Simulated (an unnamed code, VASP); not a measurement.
TePdSe in VASP and in the unnamed code

```
CELL_PARAMETERS angstrom
3.84299 0.00000 0.00000
-1.92149 3.32812 0.00000
0.00000 0.00000 30.36841
ATOMIC_POSITIONS crystal
Pd 0.00000 0.00000 0.29783
Se 0.33333 0.66667 0.34027
Te 0.66667 0.33333 0.25098
```

Alike in both runs: task single point; functional HSE06; k mesh 4 × 4 × 1; no spin polarisation.

|  | VASP | unnamed code |
| --- | --- | --- |
| version | VASP 6.6.1 | unnamed code |
| potentials or method | VASP PAW PBE potentials, release 64 (Pd, Se, Te) | plane waves |
| plane-wave cutoff (eV) | 400 | 420 |
| occupations | gaussian, width 0.01 eV | fixed |
| valence electrons in the cell | 22 | 50 |

```csv
,VASP,unnamed code,unnamed code less VASP
gap on the k mesh at the Fermi level (eV),0.82,0.83,+0.006
rms of the force components (eV/Å),0.131,0.122,-0.0089
```

Atom by atom the forces differ by 0.010 eV/Å (rms over components). VASP's potentials hold 22 valence electrons a cell and the unnamed code's 50, so a difference there can come from the potentials and not from the codes. The unnamed code's warnings: stress exchange threshold loose, stress scf threshold loose.

The k mesh is coarse, so the values compare programs but aren't converged. Neither program's run includes spin-orbit coupling.

Run times:

- unnamed code: 124 s of wall time on 4 threads of an Arm Neoverse N1, started by `dft run input.yaml --threads 4 --pin off --max-ram 4608MiB --backend cpu --events-out ev --progress --plain --runs-dir out`.

Each time is that of a single run on a host shared with other jobs, which can slow it. A run may also have computed things that aren't shown. The unnamed code was a development build. These times show the scale of the cost.
